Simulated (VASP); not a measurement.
## MgO: vibrations by perturbation theory with PBE

MgO:

```
Mg O
1.0
     3.31529    0.00000    0.00000
    -1.65764    2.87112    0.00000
     0.00000    0.00000   10.24310
Mg O
4 4
Direct
  0.33333 0.66667 0.00316
  0.33333 0.66667 0.50316
  0.66667 0.33333 0.25316
  0.66667 0.33333 0.75316
  0.33333 0.66667 0.19914
  0.33333 0.66667 0.69914
  0.66667 0.33333 0.44914
  0.66667 0.33333 0.94914
```

```json
{"Program": "VASP 6.6.1", "Task": "vibrations by perturbation theory", "Functional": "PBE", "Potentials or basis": "VASP PAW PBE potentials, release 64 (Mg, O)", "Cutoff": "520 eV", "k mesh": "9 × 9 × 4", "Occupations": "gaussian, width 0.05 eV", "Spin": "no spin polarisation", "Dipole correction": "no", "Further INCAR settings": "ALGO = Normal; EDIFF = 1e-08; IBRION = 8; NSW = 1"}
```

| Item | Value |
| --- | --- |
| Highest phonon frequency at Γ, LO-TO splitting left out | 618 cm⁻¹ |

Phonon frequencies in cm⁻¹ (negative: imaginary):
```
              q point                                                                                frequencies
(0.000, 0.000, 0.000)  0 0 0 134 134 134 134 186 186 254 254 430 433 499 499 501 501 501 501 503 503 520 618 618
```

It took 29 min on 1 thread of Intel(R) Xeon(R) Platinum 8259CL CPU @ 2.50GHz (Skylake/Cascade Lake) (shared host), peak memory 0.78 GiB.
